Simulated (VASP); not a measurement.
# AlN (F-43m) in VASP: relaxation of the atoms with PBE

Aim: the relaxation of the atoms of AlN with PBE.

Everything below comes from runs of VASP 6.6.1. Logs are shortened: lines on timing, memory, paths and dates and some standing lists are left out, and cuts for length are marked.

### Step 1. The cell of the first run

The structure is cubic, space group F-43m (No. 216). The conventional cell has a = 4.368 Å, b = 4.368 Å, c = 4.368 Å, α = 90.00°, β = 90.00°, γ = 90.00°. Al (site symmetry -43m) has 4 N at 1.89 Å within 2.5 Å. Within 2.5 Å of N (site symmetry -43m) lie 4 Al at 1.89 Å.

### Step 2. Relaxation of the atoms, PBE

File INCAR:

```
  PREC = Accurate
  ENCUT = 520
  EDIFF = 1E-7
  ISMEAR = 0
  SIGMA = 0.01
  LREAL = F
  LASPH = T
  NELM = 120
  ALGO = Normal
  ISIF = 2
  LWAVE = F
  LCHARG = F
  GGA = PE
  IBRION = 2
  NSW = 80
  EDIFFG = -0.03
  GGA_COMPAT = F
  NELMIN = 4
```

File KPOINTS:

```
regular mesh
0
Gamma
  5 5 5
```

File POSCAR:

```
AlN
1.0
    0.0000000000      2.1839940000      2.1839940000
    2.1839940000      0.0000000000      2.1839940000
    2.1839940000      2.1839940000      0.0000000000
Al N
1 1
Direct
    0.0000000000      0.0000000000      0.0000000000
    0.7500000000      0.7500000000      0.7500000000
```

Potentials or basis: VASP PAW PBE potentials, release 64 (Al, N).

Started as:

```sh
> cat potpaw_PBE.64/Al/POTCAR potpaw_PBE.64/N/POTCAR > POTCAR
> mpirun -np 1 vasp_std > vasp.out
```

OUTCAR:

```text
PREC = Accurate
   ENCUT = 520
   EDIFF = 1E-7
   ISMEAR = 0
   LREAL = F
   LASPH = T
   NELM = 120
   ISIF = 2
   GGA = PE
   IBRION = 2
   NSW = 80
   EDIFFG = -0.03
   NELMIN = 4

 ion  position               nearest neighbor table
   1  0.000  0.000  0.000-   2 1.89   2 1.89   2 1.89   2 1.89
   2  0.750  0.750  0.750-   1 1.89   1 1.89   1 1.89   1 1.89

  LATTYP: Found a face centered cubic cell.
 ALAT       =     4.3679880000

  Lattice vectors:

 A1 = (   0.0000000000,   2.1839940000,   2.1839940000)
 A2 = (   2.1839940000,   0.0000000000,   2.1839940000)
 A3 = (   2.1839940000,   2.1839940000,   0.0000000000)

Analysis of symmetry for initial positions (statically):
=====================================================================
 Subroutine PRICEL returns:
 Original cell was already a primitive cell.

 Routine SETGRP: Setting up the symmetry group for a
 face centered cubic supercell.

 Subroutine GETGRP returns: Found 24 space group operations
 (whereof 24 operations were pure point group operations)
 out of a pool of 48 trial point group operations.

The static configuration has the point symmetry T_d .

Analysis of symmetry for dynamics (positions and initial velocities):
=====================================================================
 Subroutine PRICEL returns:
 Original cell was already a primitive cell.

 Routine SETGRP: Setting up the symmetry group for a
 face centered cubic supercell.

 Subroutine GETGRP returns: Found 24 space group operations
 (whereof 24 operations were pure point group operations)
 out of a pool of 48 trial point group operations.

The dynamic configuration has the point symmetry T_d .

 Subroutine INISYM returns: Found 24 space group operations
 (whereof 24 operations are pure point group operations),
 and found     1 'primitive' translations

----------------------------------------------------------------------------------------

                                     Primitive cell

  volume of cell :      20.8346

  direct lattice vectors                    reciprocal lattice vectors
     0.000000000  2.183994000  2.183994000    -0.228938358  0.228938358  0.228938358
     2.183994000  0.000000000  2.183994000     0.228938358 -0.228938358  0.228938358
     2.183994000  2.183994000  0.000000000     0.228938358  0.228938358 -0.228938358

  length of vectors
     3.088633935  3.088633935  3.088633935     0.396532868  0.396532868  0.396532868

  position of ions in fractional coordinates (direct lattice)
     0.000000000  0.000000000  0.000000000
     0.750000000  0.750000000  0.750000000

  ion indices of the primitive-cell ions
   primitive index   ion index
                 1           1
                 2           2

----------------------------------------------------------------------------------------

 KPOINTS: regular mesh

Automatic generation of k-mesh.
 Grid dimensions read from file:
 generate k-points for:    5    5    5

 Generating k-lattice:

  Cartesian coordinates                     Fractional coordinates (reciprocal lattice)
    -0.045787672  0.045787672  0.045787672     0.200000000  0.000000000  0.000000000
     0.045787672 -0.045787672  0.045787672     0.000000000  0.200000000  0.000000000
     0.045787672  0.045787672 -0.045787672     0.000000000  0.000000000  0.200000000

  Length of vectors
     0.079306574  0.079306574  0.079306574

  Shift w.r.t. Gamma in fractional coordinates (k-lattice)
     0.000000000  0.000000000  0.000000000

 Subroutine IBZKPT returns following result:
 ===========================================

 Found     10 irreducible k-points:

 Following reciprocal coordinates:
            Coordinates               Weight
  0.000000  0.000000  0.000000      1.000000
  0.200000  0.000000  0.000000      8.000000
  0.400000  0.000000  0.000000      8.000000
  0.200000  0.200000  0.000000      6.000000
  0.400000  0.200000  0.000000     24.000000
 -0.400000  0.200000  0.000000     24.000000
 -0.200000  0.200000  0.000000     12.000000
  0.400000  0.400000  0.000000      6.000000
 -0.400000  0.400000  0.000000     12.000000
 -0.400000  0.400000  0.200000     24.000000
   k-points           NKPTS =     10   k-points in BZ     NKDIM =     10   number of bands    NBANDS=      8
   number of dos      NEDOS =    301   number of ions     NIONS =      2
   total plane-waves  NPLWV =  13824
   dimension x,y,z NGX =    24 NGY =   24 NGZ =   24
   dimension x,y,z NGXF=    48 NGYF=   48 NGZF=   48
   ions per type =               1   1
   NGX,Y,Z   is equivalent  to a cutoff of  12.92, 12.92, 12.92 a.u.
   NGXF,Y,Z  is equivalent  to a cutoff of  25.84, 25.84, 25.84 a.u.
 SYSTEM =  unknown system
   PREC   = accura    normal or accurate (medium, high low for compatibility)
   ISTART =      0    job   : 0-new  1-cont  2-samecut
   ICHARG =      2    charge: 1-file 2-atom 10-const
   ISPIN  =      1    spin polarized calculation?
   LNONCOLLINEAR =      F non collinear calculations
   LSORBIT =      F    spin-orbit coupling
   LASPH  =      T    aspherical Exc in radial PAW
   ENCUT  =  520.0 eV  38.22 Ry    6.18 a.u.   5.74  5.74  5.74*2*pi/ulx,y,z
   NELM   =    120;   NELMIN=  4; NELMDL= -5     # of ELM steps
   EDIFF  = 0.1E-06   stopping-criterion for ELM
   LREAL  =      F    real-space projection
   EDIFFG = -.3E-01   stopping-criterion for IOM
   NSW    =     80    number of steps for IOM
   IBRION =      2    ionic relax: 0-MD 1-quasi-New 2-CG
   NFREE  =      1    steps in history (QN), initial steepest desc. (CG)
   ISIF   =      2    stress and relaxation
   ISYM   =      2    0-nonsym 1-usesym 2-fastsym
   POTIM  = 0.5000    time-step for ionic-motion
   TEBEG  =    0.0;   TEEND  =   0.0 temperature during run
   PSTRESS=    0.0 pullay stress
   NELECT =       8.0000    total number of electrons
   NUPDOWN=      -1.0000    fix difference up-down
   EMIN   =  10.00;   EMAX   =-10.00  energy-range for DOS
   EFERMI =   0.00;   METHOD = LEGACY
   ISMEAR =     0;   SIGMA  =   0.01  broadening in eV -4-tet -1-fermi 0-gaus
   EFERMI_NEDOS =   21; number of points for ismear=-14 and -15
   IALGO  =     38    algorithm
   IMIX   =      4    mixing-type and parameters
     AMIX     =   0.40;   BMIX     =  1.00
     AMIX_MAG =   1.60;   BMIX_MAG =  1.00
  volume/ion in A,a.u.               =      10.42        70.30
  Fermi-wavevector in a.u.,A,eV,Ry     =   1.189899  2.248583 19.263936  1.415859
  Thomas-Fermi vector in A             =   2.325996
   LORBIT       =      0    0 simple, 1 ext, 2 COOP (PROOUT), +10 PAW based schemes
   GGA     = PE    functional components
   LHFCALC =     F    Hartree Fock is set to
   AEXX    =    0.0000 exact exchange contribution
   IVDW    =     0    specifies the selected vdW correction
   LEPSILON=     F    determine dielectric tensor
   LRPA    =     F    only Hartree local field effects (RPA)
 conjugate gradient relaxation of ions
 non-spin polarized calculation
 Gauss-broadening in eV      SIGMA  =   0.01
  energy-cutoff  :      520.00
  volume of cell :       20.83
 maximum number of plane-waves:       568
   NGX = 11   NGY = 11   NGZ = 11

 number of electron       8.0000000 magnetization

 Free energy of the ion-electron system (eV)
  ---------------------------------------------------
  ext. energy  EPLUGINS =         0.00000000
  ---------------------------------------------------
  free energy    TOTEN  =       -14.83271120 eV

  energy without entropy =      -14.83271120  energy(sigma->0) =      -14.83271120

 E-fermi :   6.0818     XC(G=0): -10.9317

 val. band max:        5.9778722643   @ k =   0.0000   0.0000   0.0000
 cond. band min:       9.8706855445   @ k =   0.4000   0.4000   0.0000
 fundamental gap:      3.8928132803
 Fermi energy:         6.0817804698

 k-point     1 :       0.0000    0.0000    0.0000
  band No.  band energies     occupation
      1      -9.0047      2.00000
      2       5.9779      2.00000
      3       5.9779      2.00000
      4       5.9779      2.00000
      5      10.1708      0.00000
      6      18.5315      0.00000
      7      18.5315      0.00000
      8      18.5315      0.00000

 k-point     2 :       0.2000    0.0000    0.0000
  band No.  band energies     occupation
      1      -8.4416      2.00000
      2       3.5608      2.00000
      3       5.7975      2.00000
      4       5.7975      2.00000
      5      11.9564      0.00000
      6      17.3434      0.00000
      7      18.5954      0.00000
      8      18.5954      0.00000

 k-point     3 :       0.4000    0.0000    0.0000
  band No.  band energies     occupation
      1      -7.2302      2.00000
      2       0.6297      2.00000
      3       5.5386      2.00000
      4       5.5386      2.00000
      5      13.2279      0.00000
      6      16.0451      0.00000
      7      17.3365      0.00000
      8      17.3365      0.00000

 k-point     4 :       0.2000    0.2000    0.0000
  band No.  band energies     occupation
      1      -8.2567      2.00000
      2       3.7753      2.00000
      3       5.2779      2.00000
      4       5.2779      2.00000
      5      12.0927      0.00000
      6      16.7639      0.00000
      7      17.8767      0.00000
      8      19.5385      0.00000

 k-point     5 :       0.4000    0.2000    0.0000
  band No.  band energies     occupation
      1      -7.2371      2.00000
      2       1.6746      2.00000
      3       4.5536      2.00000
      4       4.9368      2.00000
      5      12.3442      0.00000
      6      15.9995      0.00000
      7      17.3979      0.00000
      8      19.2369      0.00000

 k-point     6 :      -0.4000    0.2000    0.0000
  band No.  band energies     occupation
      1      -6.7072      2.00000
      2       0.7852      2.00000
      3       3.7633      2.00000
      4       5.1809      2.00000
      5      13.2115      0.00000
      6      15.1592      0.00000
      7      18.2368      0.00000
      8      18.3319      0.00000

 k-point     7 :      -0.2000    0.2000    0.0000
  band No.  band energies     occupation
      1      -7.6371      2.00000
      2       2.2179      2.00000
      3       4.2865      2.00000
      4       5.7237      2.00000
      5      13.5367      0.00000
      6      15.9303      0.00000
      7      17.3753      0.00000
      8      18.4737      0.00000

 k-point     8 :       0.4000    0.4000    0.0000
  band No.  band energies     occupation
      1      -6.6727      2.00000
      2       1.4698      2.00000
      3       4.3445      2.00000
      4       4.3445      2.00000
      5       9.8707      0.00000
      6      14.8647      0.00000
      7      19.2439      0.00000
      8      21.3351      0.00000

 k-point     9 :      -0.4000    0.4000    0.0000
  band No.  band energies     occupation
      1      -6.3112      2.00000
      2       1.5014      2.00000
      3       2.7842      2.00000
      4       4.4681      2.00000
      5      10.6273      0.00000
      6      15.7564      0.00000
      7      19.3305      0.00000
      8      20.6086      0.00000

 k-point    10 :      -0.4000    0.4000    0.2000
  band No.  band energies     occupation
      1      -6.4850      2.00000
      2       1.6251      2.00000
      3       3.0488      2.00000
      4       4.0955      2.00000
      5      12.0993      0.00000
      6      16.7294      0.00000
      7      17.2374      0.00000
      8      19.4135      0.00000

------------------------ aborting loop because EDIFF is reached ----------------------------------------

  FORCE on cell =-STRESS in cart. coord.  units (eV):
  Direction    XX          YY          ZZ          XY          YZ          ZX
  --------------------------------------------------------------------------------------
  -------------------------------------------------------------------------------------
  Total        0.5978612      0.5978612      0.5978612      0.0000000      0.0000000      0.0000000
  in kB       45.9755193     45.9755193     45.9755193      0.0000000      0.0000000      0.0000000
  external PRESSURE =      45.9755193 kB  Pullay stress =       0.0000000 kB

 VOLUME and BASIS-vectors are now :
 -----------------------------------------------------------------------------
  energy-cutoff  :      520.00
  volume of cell :       20.83
      direct lattice vectors                 reciprocal lattice vectors
     0.000000000  2.183994000  2.183994000    -0.228938358  0.228938358  0.228938358
     2.183994000  0.000000000  2.183994000     0.228938358 -0.228938358  0.228938358
     2.183994000  2.183994000  0.000000000     0.228938358  0.228938358 -0.228938358

 POSITION                                       TOTAL-FORCE (eV/Angst)
 -----------------------------------------------------------------------------------
      0.00000      0.00000      0.00000         0.000000      0.000000      0.000000
      3.27599      3.27599      3.27599        -0.000000     -0.000000     -0.000000
 -----------------------------------------------------------------------------------
    total drift:                               -0.000000     -0.000000     -0.000000

  FREE ENERGIE OF THE ION-ELECTRON SYSTEM (eV)
  ---------------------------------------------------
  free  energy   TOTEN  =       -14.8327111985 eV

  energy  without entropy=      -14.8327111985  energy(sigma->0) =      -14.83271120

 reached required accuracy - stopping structural energy minimisation
```

It took 3.5 s on 1 thread of Intel Xeon 8481C, shared host; peak memory 0.12 GiB.

What came out:

- Free energy: -14.8327 eV
- Pressure after relaxing: 4.6 GPa
- Band gap on the k mesh: 3.89 eV (least direct gap 4.19 eV)

Final structure:
```
Al N
1.0
     0.00000    2.18399    2.18399
     2.18399    0.00000    2.18399
     2.18399    2.18399    0.00000
Al N
1 1
Direct
  0.00000 0.00000 0.00000
  0.75000 0.75000 0.75000
```

Caveat: the k points lie up to 0.50 Å⁻¹ apart; the relaxation stopped at its first step, so nothing moved; an odd mesh through Γ misses points on the zone boundary, where band edges can lie.
